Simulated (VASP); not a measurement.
**RaCl2: single point with PBE**

Crystal: RaCl2.

```
CELL_PARAMETERS angstrom
0.00000 3.81006 3.81006
3.81006 0.00000 3.81006
3.81006 3.81006 0.00000
ATOMIC_POSITIONS crystal
Ra 0.00000 0.00000 0.00000
Cl 0.25000 0.25000 0.25000
Cl 0.75000 0.75000 0.75000
```

```yaml
Program: VASP 6.6.1
Task: single point
Functional: PBE
Potentials_or_basis: VASP PAW PBE potentials, release 64 (Ra_sv, Cl)
Cutoff: 520 eV
k_mesh: 8 × 8 × 8
Occupations: gaussian, width 0.05 eV
Spin: no spin polarisation
Dipole_correction: no
Further_INCAR_settings: ALGO = Normal; EDIFF = 1e-06; NBANDS = 19
```

```yaml
Pressure: -0.6 GPa
Band_gap_on_the_k_mesh: 5.04 eV (least direct gap 5.11 eV)
```

Levels at points of the mesh, in eV from the valence-band top:
| k point | band 10 | band 11 | band 12 | band 13 | band 14 | band 15 |
| --- | --- | --- | --- | --- | --- | --- |
| (0.00, 0.00, 0.00) | -0.07 | -0.07 | -0.07 | 5.04 | 6.49 | 6.49 |
| (0.50, 0.00, 0.00) | -0.60 | -0.39 | -0.39 | 7.03 | 7.03 | 7.40 |
| (0.50, 0.50, 0.00) | -0.22 | -0.22 | 0.00 | 5.86 | 7.05 | 8.06 |

It took 36 s on 1 thread of AMD EPYC 9R45 96-Core Processor (Zen 5) (shared host), peak memory 0.25 GiB.

Caveat: spin-orbit coupling is left out, which moves the levels of the heavy elements. A k mesh can miss the band edges.
